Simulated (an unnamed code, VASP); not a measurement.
## One calculation of MoS2, two programs

```
Mo S
1.0
     1.59215    0.91923    6.48210
    -1.59215    0.91923    6.48210
     0.00000   -1.83846    6.48210
Mo S
1 2
Direct
  0.99978 0.99978 0.99978
  0.41293 0.41293 0.41293
  0.25330 0.25330 0.25330
```

Alike in both runs: task relaxation of cell and atoms; functional PBE; k mesh 12 × 12 × 12; occupations gaussian, width 0.02 eV; no spin polarisation.

|  | VASP | unnamed code |
| --- | --- | --- |
| version | VASP 6.6.1 | unnamed code |
| potentials or method | VASP PAW PBE potentials, release 64 (Mo_sv, S) | scalar-relativistic, plane waves, PAW |
| plane-wave cutoff (eV) | 520 | 420 |
| valence electrons in the cell | 26 | 26 |

|  | VASP | unnamed code | unnamed code less VASP |
| --- | --- | --- | --- |
| gap on the k mesh at the Fermi level, each at its own relaxed structure (eV) | 1.40 | 1.45 | +0.055 |
| relaxed volume (Å³/atom) | 20.95 | 21.78 | +0.834 |
| relaxed length of the cell vector where the two differ most in proportion (Å) | 7.388 | 7.662 | +0.2746 |

Run times:

- unnamed code: 177 s of wall time on 2 threads of an Arm Neoverse V1, started by `dft run input.yaml --threads 2 --pin off --max-ram 5120MiB --backend cpu --events-out ev --progress --plain --runs-dir out`.

Each time is that of a single run on a shared host, so it is rough. The unnamed code's time covers its whole relaxation, of 13 steps. The unnamed code was a development build.
